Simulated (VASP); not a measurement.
Input of a VASP 6.6.1 run:

File INCAR:

```
ALGO = Normal ; EDIFF = 1E-6
ENCUT = 500 ; GGA = PS
GGA_COMPAT = False ; ISIF = 2
ISMEAR = 1 ; LASPH = True
LCHARG = False ; LREAL = False
LWAVE = False ; NBANDS = 13
NELM = 120 ; PREC = Accurate
SIGMA = 0.15
```

File KPOINTS:

```
k-points
0
Gamma
  12 12 12
```

File POSCAR:

```
Pb
1.0
   -1.8743755408      1.8743755408      1.8743755408
    1.8743755408     -1.8743755408      1.8743755408
    1.8743755408      1.8743755408     -1.8743755408
Pb
1
Direct
    0.0000000000      0.0000000000      0.0000000000
```

Potentials or basis: VASP PAW PBE potentials, release 64 (Pb_d).

Launch:

```bash
$ cat potpaw_PBE.64/Pb_d/POTCAR > POTCAR
$ mpirun -np 1 vasp_std > vasp.out
```

Problem. Estimate the pressure.

Solution. 7.9 GPa.

Problem. What does it give for the band gap on the k mesh?

Solution. Zero (bands 7 and 8 overlap by 11.46 eV).

Caveat: the cell stands under pressure; the PAW data sets were made with another functional, which shifts forces and pressure a little; spin-orbit coupling is left out, which moves the levels of the heavy elements.

Cost: the PBEsol single point behind this took 11 s of wall time on one MPI rank of Intel Xeon 8481C. The host was shared with other jobs, which can slow a run.
